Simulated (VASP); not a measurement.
# AlZn2Ga3O8: single point with PBEsol

AlZn2Ga3O8:

```
Zn Al O Ga
1.0
     8.27844    0.00000    0.00000
     0.00000    8.27844    0.00000
     0.00000    0.00000    8.27844
Zn Al O Ga
8 4 32 12
Direct
  0.87511 0.37298 0.37300
  0.37522 0.87705 0.37305
  0.37528 0.37325 0.87714
  0.12557 0.12139 0.12533
  0.87540 0.87706 0.87705
  0.62561 0.62925 0.12526
  0.62567 0.12140 0.62520
  0.12568 0.62945 0.62538
  0.50058 0.99757 0.00295
  0.75030 0.00009 0.25009
  0.25230 0.75211 0.00135
  0.99860 0.00118 0.49825
  0.51742 0.00741 0.23530
  0.74017 0.23129 0.23942
  0.50944 0.22973 0.01021
  0.73445 0.00656 0.01718
  0.01157 0.51356 0.23848
  0.24101 0.74182 0.23237
  0.01976 0.74311 0.00956
  0.24247 0.51911 0.00937
  0.00867 0.00915 0.73159
  0.23842 0.23737 0.73890
  0.00934 0.23233 0.50864
  0.23198 0.00852 0.50933
  0.26163 0.26134 0.25982
  0.49097 0.48801 0.26062
  0.48835 0.25926 0.48906
  0.26059 0.48978 0.48850
  0.51141 0.51111 0.73995
  0.73926 0.73995 0.73964
  0.51084 0.74094 0.51266
  0.74025 0.51259 0.50995
  0.76152 0.76911 0.25976
  0.98334 0.99326 0.26534
  0.99118 0.76975 0.48936
  0.76550 0.99261 0.48323
  0.76068 0.26031 0.76176
  0.98959 0.48888 0.75989
  0.99004 0.26026 0.98833
  0.76175 0.48893 0.99020
  0.26070 0.76075 0.76947
  0.49058 0.99008 0.76965
  0.48448 0.76631 0.99313
  0.26681 0.98406 0.99323
  0.74995 0.24736 0.00056
  0.00220 0.50180 0.99894
  0.50042 0.50015 0.50024
  0.24875 0.24876 0.49892
  0.25160 0.50184 0.24873
  0.50080 0.24730 0.24971
  0.75087 0.75293 0.49969
  0.24941 0.99883 0.75142
  0.75047 0.50027 0.75021
  0.00148 0.75408 0.24901
  0.99918 0.24861 0.74849
  0.50021 0.75072 0.75312
```

* Program: VASP 6.6.1
* Task: single point
* Functional: PBEsol
* Potentials or basis: VASP PAW PBE potentials, release 64 (Zn, Al, O, Ga_d)
* Cutoff: 700 eV
* k mesh: 1 × 1 × 1, shifted
* Occupations: fermi-dirac, width 0.05 eV
* Spin: no spin polarisation
* Dipole correction: no
* Further INCAR settings: LREAL = Auto; ALGO = Normal; EDIFF = 1e-06; NBANDS = 262; ISYM = -1

The pressure is 0.5 GPa and the largest force is 0.056 eV/Å. The band gap on the k mesh is 3.96 eV.

Forces in eV/Å, atoms in the order of the input:
```
Zn   0.009 -0.001 -0.003
Zn  -0.008  0.004 -0.002
Zn  -0.009  0.000  0.007
Zn   0.000 -0.005 -0.002
Zn   0.010  0.004  0.001
Zn  -0.003  0.001 -0.003
Zn   0.001 -0.005 -0.002
Zn   0.001  0.007  0.000
Al  -0.007 -0.004 -0.005
Al   0.005 -0.003 -0.002
Al  -0.003  0.004 -0.002
Al   0.003  0.001 -0.002
O    0.041  0.002 -0.033
O   -0.002 -0.038  0.002
O    0.007 -0.033  0.002
O   -0.042  0.007  0.033
O   -0.002  0.004 -0.002
O   -0.003 -0.010 -0.035
O    0.032 -0.005  0.007
O    0.001  0.036  0.001
O    0.001  0.002 -0.040
O    0.000 -0.001 -0.003
O   -0.002 -0.038  0.001
O   -0.033  0.002  0.004
O    0.010  0.010  0.003
O    0.001 -0.011  0.002
O   -0.002  0.007 -0.004
O    0.004 -0.004 -0.006
O    0.007  0.006 -0.001
O   -0.004 -0.005 -0.007
O    0.009 -0.007  0.005
O   -0.006  0.004  0.001
O    0.000  0.035  0.003
O   -0.043 -0.002  0.036
O   -0.006  0.033 -0.003
O    0.030  0.001 -0.038
O    0.001  0.006  0.004
O   -0.007 -0.006  0.003
O   -0.008  0.006 -0.005
O   -0.001 -0.007  0.002
O    0.004 -0.002  0.037
O    0.002 -0.001  0.037
O   -0.031  0.033  0.003
O    0.040 -0.031 -0.006
Ga   0.006 -0.006 -0.003
Ga   0.009  0.001 -0.001
Ga   0.001  0.005  0.006
Ga  -0.008 -0.005  0.002
Ga  -0.007  0.003 -0.003
Ga  -0.009 -0.008  0.001
Ga   0.001  0.009  0.000
Ga  -0.007 -0.004  0.000
Ga   0.011  0.004  0.004
Ga   0.007  0.008 -0.001
Ga   0.007 -0.003  0.002
Ga  -0.009  0.000  0.004
```

Stress tensor (GPa, compression positive):
```
 0.42 -0.56 -0.60
-0.56  0.49 -0.21
-0.60 -0.21  0.46
```

Levels at points of the mesh, in eV from the valence-band top:
```csv
k point,band 226,band 227,band 228,band 229,band 230,band 231
"(0.25, 0.25, 0.25)",-0.05,-0.03,0.00,3.96,5.56,5.63
```

It took 8.9 min on 1 thread of Intel(R) Xeon(R) Platinum 8488C (Sapphire Rapids), with other jobs on the host, peak memory 0.84 GiB.

Caveat: the PAW data sets were made with another functional, which shifts forces and pressure a little; a shifted mesh leaves out Γ, where band edges can lie. A k mesh can miss the band edges.
